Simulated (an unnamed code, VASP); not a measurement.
## InS in VASP and in the unnamed code

```xyz
4
Lattice="3.8608 0.0000 0.0000 -1.9304 3.3435 0.0000 0.0000 0.0000 26.9600" Properties=species:S:1:pos:R:3 pbc="T T T"
S     0.0000    0.0000   14.4242
S     0.0000    0.0000   19.6698
In    1.9304    1.1145   15.6355
In    1.9304    1.1145   18.4588
```

Alike in both runs: task single point; functional PBE; k mesh 12 × 12 × 1; occupations gaussian, width 0.04 eV; no spin polarisation.

```csv
,VASP,unnamed code
version,VASP 6.6.1,unnamed code
potentials or method,"VASP PAW PBE potentials, release 64 (S, In_d), cutoff 400 eV","scalar-relativistic, plane waves, PAW"
valence electrons in the cell,38,38
```

The unnamed code gave:

* gap on the k mesh at the Fermi level (eV): 1.92
* least direct gap on the mesh (eV): 2.00

**Question.** Which values does VASP return?

**Answer.** gap on the k mesh at the Fermi level (eV): 1.93; least direct gap on the mesh (eV): 2.01.

With one functional, cell and mesh, what is left measures potentials, basis and numerics.

Run times:

|  | VASP | unnamed code |
| --- | --- | --- |
| wall time | not given | 5 s |
| run on | 1 core | 2 threads |
| processor | Intel Xeon 8259CL | Intel Xeon 6975P-C (Granite Rapids) |
| launch command | `mpirun -np 1 vasp_std > vasp.out` | `dft run input.yaml --threads 2 --pin off --max-ram 5120MiB --backend cpu --events-out ev --progress --plain --runs-dir out` |

Each time is that of a single run on a host shared with other jobs, which can slow it. A time includes anything else that the run computed. The unnamed code was a development build. These times show the scale of the cost.
